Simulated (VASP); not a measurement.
# Ti3AlB3 (P4mm) in VASP: further runs

The runs below take Ti3AlB3 through single point, with PBE.

Everything below comes from runs of VASP 6.6.1. Logs are shortened: lines on timing, memory, paths and dates and some standing lists are left out, and cuts for length are marked.

## 1. The cell of the first run

Symmetry: P4mm, No. 99, tetragonal system. Conventional cell: a = 4.222 Å, b = 4.222 Å, c = 5.520 Å, α = 90.00°, β = 90.00°, γ = 90.00°. Within 2.9 Å of Ti (site symmetry 4mm) lie 1 B at 2.23 Å. Within 3.0 Å of Ti (site symmetry 2mm) lie 6 B at 2.11 to 2.63 Å and 2 Al at 2.88 Å and 4 Ti at 2.99 Å. Within 2.6 Å of Al (site symmetry 4mm) lie 2 B at 1.99 Å. B (site symmetry 4mm) has 1 B at 1.54 Å and 1 Al at 1.99 Å within 2.1 Å. B (site symmetry 4mm) has 1 B at 1.54 Å and 1 Al at 1.99 Å and 4 Ti at 2.11 Å within 2.2 Å. B (site symmetry 4mm) has 5 Ti at 2.18 to 2.23 Å within 2.9 Å.

The cell was generated, and may not be a known phase.

## 2. Single point, PBE

INCAR reads:

```
SYSTEM = Ti3AlB3
PREC = Accurate
ENCUT = 500
EDIFF = 1E-6
ISMEAR = 0
SIGMA = 0.2
LREAL = .FALSE.
LASPH = .TRUE.
NELM = 120
ALGO = Normal
ISIF = 2
LWAVE = .FALSE.
LCHARG = .FALSE.
GGA = PE
NBANDS = 33
GGA_COMPAT = .FALSE.
```

KPOINTS reads:

```
regular mesh
0
G
  4 4 3
  0 0 0
```

POSCAR reads:

```
Ti3AlB3
1.0
    4.2221454668      0.0000000000      0.0000000000
    0.0000000000      4.2221454668      0.0000000000
    0.0000000000      0.0000000000      5.5201054202
Ti Al B
3 1 3
Direct
    0.0000000000      0.0000000000      0.5493530713
    0.0000000000      0.5000000000      0.0488111158
    0.5000000000      0.0000000000      0.0488111158
    0.5000000000      0.5000000000      0.4042474802
    0.5000000000      0.5000000000      0.7647401290
    0.5000000000      0.5000000000      0.0440973252
    0.0000000000      0.0000000000      1.1453995928
```

Potentials or basis: VASP PAW PBE potentials, release 64 (Ti_sv, Al, B).

Started as:

```sh
$ cat potpaw_PBE.64/Ti_sv/POTCAR potpaw_PBE.64/Al/POTCAR potpaw_PBE.64/B/POTCAR > POTCAR
$ mpirun -np 1 vasp_std > vasp.out
```

OUTCAR:

```text
SYSTEM = Ti3AlB3
   PREC = Accurate
   ENCUT = 500
   EDIFF = 1E-6
   ISMEAR = 0
   LREAL = .FALSE.
   LASPH = .TRUE.
   NELM = 120
   ISIF = 2
   GGA = PE

 ion  position               nearest neighbor table
   1  0.000  0.000  0.549-   7 2.23   4 3.09   4 3.09   4 3.09   4 3.09
   2  0.000  0.500  0.049-   6 2.11   6 2.11   7 2.18   7 2.18   4 2.88   4 2.88
   3  0.500  0.000  0.049-   6 2.11   6 2.11   7 2.18   7 2.18   4 2.88   4 2.88
   4  0.500  0.500  0.404-   6 1.99   5 1.99   2 2.88   3 2.88   3 2.88   2 2.88   1 3.09   1 3.09
                             1 3.09   1 3.09
   5  0.500  0.500  0.765-   6 1.54   4 1.99
   6  0.500  0.500  0.044-   5 1.54   4 1.99   2 2.11   3 2.11   3 2.11   2 2.11
   7  0.000  0.000  0.145-   2 2.18   3 2.18   2 2.18   3 2.18   1 2.23

  LATTYP: Found a simple tetragonal cell.
 ALAT       =     4.2221454668
 C/A-ratio  =     1.3074171564

  Lattice vectors:

 A1 = (   4.2221454668,   0.0000000000,   0.0000000000)
 A2 = (   0.0000000000,   4.2221454668,   0.0000000000)
 A3 = (   0.0000000000,   0.0000000000,   5.5201054202)

Analysis of symmetry for initial positions (statically):
=====================================================================
 Subroutine PRICEL returns:
 Original cell was already a primitive cell.

 Routine SETGRP: Setting up the symmetry group for a
 simple tetragonal supercell.

 Subroutine GETGRP returns: Found  8 space group operations
 (whereof  8 operations were pure point group operations)
 out of a pool of 16 trial point group operations.

The static configuration has the point symmetry C_4v.

Analysis of symmetry for dynamics (positions and initial velocities):
=====================================================================
 Subroutine PRICEL returns:
 Original cell was already a primitive cell.

 Routine SETGRP: Setting up the symmetry group for a
 simple tetragonal supercell.

 Subroutine GETGRP returns: Found  8 space group operations
 (whereof  8 operations were pure point group operations)
 out of a pool of 16 trial point group operations.

The dynamic configuration has the point symmetry C_4v.

 Subroutine INISYM returns: Found  8 space group operations
 (whereof  8 operations are pure point group operations),
 and found     1 'primitive' translations

----------------------------------------------------------------------------------------

                                     Primitive cell

  volume of cell :      98.4042

  direct lattice vectors                    reciprocal lattice vectors
     4.222145467  0.000000000  0.000000000     0.236846411  0.000000000  0.000000000
     0.000000000  4.222145467  0.000000000     0.000000000  0.236846411  0.000000000
     0.000000000  0.000000000  5.520105420     0.000000000  0.000000000  0.181155961

  length of vectors
     4.222145467  4.222145467  5.520105420     0.236846411  0.236846411  0.181155961

  position of ions in fractional coordinates (direct lattice)
     0.000000000  0.000000000  0.549353071
     0.000000000  0.500000000  0.048811116
     0.500000000  0.000000000  0.048811116
     0.500000000  0.500000000  0.404247480
     0.500000000  0.500000000  0.764740129
     0.500000000  0.500000000  0.044097325
     0.000000000  0.000000000  0.145399593

  ion indices of the primitive-cell ions
   primitive index   ion index
                 1           1
                 2           2
                 3           3
                 4           4
                 5           5
                 6           6
                 7           7

----------------------------------------------------------------------------------------

 KPOINTS: regular mesh

Automatic generation of k-mesh.
 Grid dimensions read from file:
 generate k-points for:    4    4    3

 Generating k-lattice:

  Cartesian coordinates                     Fractional coordinates (reciprocal lattice)
     0.059211603  0.000000000  0.000000000     0.250000000  0.000000000  0.000000000
     0.000000000  0.059211603  0.000000000     0.000000000  0.250000000  0.000000000
     0.000000000  0.000000000  0.060385320     0.000000000  0.000000000  0.333333333

  Length of vectors
     0.059211603  0.059211603  0.060385320

  Shift w.r.t. Gamma in fractional coordinates (k-lattice)
     0.000000000  0.000000000  0.000000000

 Subroutine IBZKPT returns following result:
 ===========================================

 Found     12 irreducible k-points:

 Following reciprocal coordinates:
            Coordinates               Weight
  0.000000  0.000000  0.000000      1.000000
  0.250000  0.000000  0.000000      4.000000
  0.500000  0.000000  0.000000      2.000000
  0.250000  0.250000  0.000000      4.000000
  0.500000  0.250000  0.000000      4.000000
  0.500000  0.500000  0.000000      1.000000
  0.000000  0.000000  0.333333      2.000000
  0.250000  0.000000  0.333333      8.000000
  0.500000  0.000000  0.333333      4.000000
  0.250000  0.250000  0.333333      8.000000
  0.500000  0.250000  0.333333      8.000000
  0.500000  0.500000  0.333333      2.000000
   k-points           NKPTS =     12   k-points in BZ     NKDIM =     12   number of bands    NBANDS=     33
   number of dos      NEDOS =    301   number of ions     NIONS =      7
   total plane-waves  NPLWV =  40960
   dimension x,y,z NGX =    32 NGY =   32 NGZ =   40
   dimension x,y,z NGXF=    64 NGYF=   64 NGZF=   80
   ions per type =               3   1   3
   NGX,Y,Z   is equivalent  to a cutoff of  12.60, 12.60, 12.05 a.u.
   NGXF,Y,Z  is equivalent  to a cutoff of  25.20, 25.20, 24.09 a.u.
 SYSTEM =  Ti3AlB3
   PREC   = accura    normal or accurate (medium, high low for compatibility)
   ISTART =      0    job   : 0-new  1-cont  2-samecut
   ICHARG =      2    charge: 1-file 2-atom 10-const
   ISPIN  =      1    spin polarized calculation?
   LNONCOLLINEAR =      F non collinear calculations
   LSORBIT =      F    spin-orbit coupling
   LASPH  =      T    aspherical Exc in radial PAW
   ENCUT  =  500.0 eV  36.75 Ry    6.06 a.u.   7.70  7.70 10.06*2*pi/ulx,y,z
   NELM   =    120;   NELMIN=  2; NELMDL= -5     # of ELM steps
   EDIFF  = 0.1E-05   stopping-criterion for ELM
   LREAL  =      F    real-space projection
   EDIFFG = 0.1E-04   stopping-criterion for IOM
   NSW    =      0    number of steps for IOM
   IBRION =     -1    ionic relax: 0-MD 1-quasi-New 2-CG
   NFREE  =      0    steps in history (QN), initial steepest desc. (CG)
   ISIF   =      2    stress and relaxation
   ISYM   =      2    0-nonsym 1-usesym 2-fastsym
   POTIM  = 0.5000    time-step for ionic-motion
   TEBEG  =    0.0;   TEEND  =   0.0 temperature during run
   PSTRESS=    0.0 pullay stress
   NELECT =      48.0000    total number of electrons
   NUPDOWN=      -1.0000    fix difference up-down
   EMIN   =  10.00;   EMAX   =-10.00  energy-range for DOS
   EFERMI =   0.00;   METHOD = LEGACY
   ISMEAR =     0;   SIGMA  =   0.20  broadening in eV -4-tet -1-fermi 0-gaus
   EFERMI_NEDOS =   21; number of points for ismear=-14 and -15
   IALGO  =     38    algorithm
   IMIX   =      4    mixing-type and parameters
     AMIX     =   0.40;   BMIX     =  1.00
     AMIX_MAG =   1.60;   BMIX_MAG =  1.00
  volume/ion in A,a.u.               =      14.06        94.87
  Fermi-wavevector in a.u.,A,eV,Ry     =   1.288697  2.435283 22.595722  1.660739
  Thomas-Fermi vector in A             =   2.420635
   LORBIT       =      0    0 simple, 1 ext, 2 COOP (PROOUT), +10 PAW based schemes
   GGA     = PE    functional components
   LHFCALC =     F    Hartree Fock is set to
   AEXX    =    0.0000 exact exchange contribution
   IVDW    =     0    specifies the selected vdW correction
   LEPSILON=     F    determine dielectric tensor
   LRPA    =     F    only Hartree local field effects (RPA)
 non-spin polarized calculation
 Gauss-broadening in eV      SIGMA  =   0.20
  energy-cutoff  :      500.00
  volume of cell :       98.40
 maximum number of plane-waves:      2508
 NGX is ok and might be reduce to    32

 number of electron      47.9999982 magnetization

 Free energy of the ion-electron system (eV)
  ---------------------------------------------------
  ext. energy  EPLUGINS =         0.00000000
  ---------------------------------------------------
  free energy    TOTEN  =       -46.85690339 eV

  energy without entropy =      -46.78093554  energy(sigma->0) =      -46.81891946

 E-fermi :   6.5464     XC(G=0): -10.8138

 val. band max:        6.5264437326   @ k =   0.5000   0.2500   0.0000
 cond. band min:       6.6162307481   @ k =   0.5000   0.0000   0.0000
 fundamental gap:      0.0897870154
 Fermi energy:         6.5463655620

 k-point     1 :       0.0000    0.0000    0.0000
  band No.  band energies     occupation
      1     -51.0584      2.00000
      2     -49.7654      2.00000
      3     -49.6991      2.00000
      4     -27.3586      2.00000
      5     -27.3586      2.00000
      6     -27.1447      2.00000
[... 25 lines left out ...]
     32       9.0769      0.00000
     33       9.5018      0.00000

 k-point     2 :       0.2500    0.0000    0.0000
  band No.  band energies     occupation
      1     -51.0583      2.00000
      2     -49.7557      2.00000
      3     -49.7089      2.00000
      4     -27.3613      2.00000
      5     -27.3583      2.00000
      6     -27.1438      2.00000
[... 25 lines left out ...]
     32       9.3881      0.00000
     33       9.5313      0.00000
[... 322 lines left out ...]
     32       9.0395      0.00000
     33       9.8266      0.00000

 k-point    12 :       0.5000    0.5000    0.3333
  band No.  band energies     occupation
      1     -51.0580      2.00000
      2     -49.7324      2.00000
      3     -49.7324      2.00000
      4     -27.3638      2.00000
      5     -27.3638      2.00000
      6     -27.1428      2.00000
[... 25 lines left out ...]
     32       9.1255      0.00000
     33       9.4421      0.00000

------------------------ aborting loop because EDIFF is reached ----------------------------------------

  FORCE on cell =-STRESS in cart. coord.  units (eV):
  Direction    XX          YY          ZZ          XY          YZ          ZX
  --------------------------------------------------------------------------------------
  -------------------------------------------------------------------------------------
  Total        0.1313207      0.1313207      0.2066077      0.0000000      0.0000000      0.0000000
  in kB        2.1381106      2.1381106      3.3639012      0.0000000      0.0000000      0.0000000
  external PRESSURE =       2.5467075 kB  Pullay stress =       0.0000000 kB

 VOLUME and BASIS-vectors are now :
 -----------------------------------------------------------------------------
  energy-cutoff  :      500.00
  volume of cell :       98.40
      direct lattice vectors                 reciprocal lattice vectors
     4.222145467  0.000000000  0.000000000     0.236846411  0.000000000  0.000000000
     0.000000000  4.222145467  0.000000000     0.000000000  0.236846411  0.000000000
     0.000000000  0.000000000  5.520105420     0.000000000  0.000000000  0.181155961

 POSITION                                       TOTAL-FORCE (eV/Angst)
 -----------------------------------------------------------------------------------
      0.00000      0.00000      3.03249        -0.000000     -0.000000      0.021625
      0.00000      2.11107      0.26944         0.000000     -0.000000      0.001384
      2.11107      0.00000      0.26944        -0.000000     -0.000000      0.001384
      2.11107      2.11107      2.23149        -0.000000     -0.000000     -0.036131
      2.11107      2.11107      4.22145        -0.000000      0.000000     -0.007320
      2.11107      2.11107      0.24342        -0.000000      0.000000      0.033442
      0.00000      0.00000      0.80262        -0.000000     -0.000000     -0.014385
 -----------------------------------------------------------------------------------
    total drift:                                0.000000      0.000000     -0.000267

  FREE ENERGIE OF THE ION-ELECTRON SYSTEM (eV)
  ---------------------------------------------------
  free  energy   TOTEN  =       -46.8569033851 eV

  energy  without entropy=      -46.7809355352  energy(sigma->0) =      -46.81891946
```

Run time: 41 s. Hardware: 1 thread of Intel Xeon (Emerald Rapids), shared host; peak memory 0.2 GiB.

Results:

```yaml
Free_energy: -46.8569 eV
Pressure: 0.3 GPa
Largest_force: 0.036 eV/Å
Band_gap_on_the_k_mesh: zero (bands 24 and 25 overlap by 1.05 eV)
```

Forces in eV/Å, atoms in the order of the input:
```
Ti   0.000  0.000  0.022
Ti   0.000  0.000  0.001
Ti   0.000  0.000  0.001
Al   0.000  0.000 -0.036
B    0.000  0.000 -0.007
B    0.000  0.000  0.033
B    0.000  0.000 -0.014
```

Stress tensor (GPa, compression positive):
```
0.21 0.00 0.00
0.00 0.21 0.00
0.00 0.00 0.34
```

Caveat: the k points lie up to 0.38 Å⁻¹ apart, too coarse for converged energies and pressures of a metal.

[end of part 1 of 2]

The gap in the log of VASP goes by the Fermi energy; the results here count the filled bands.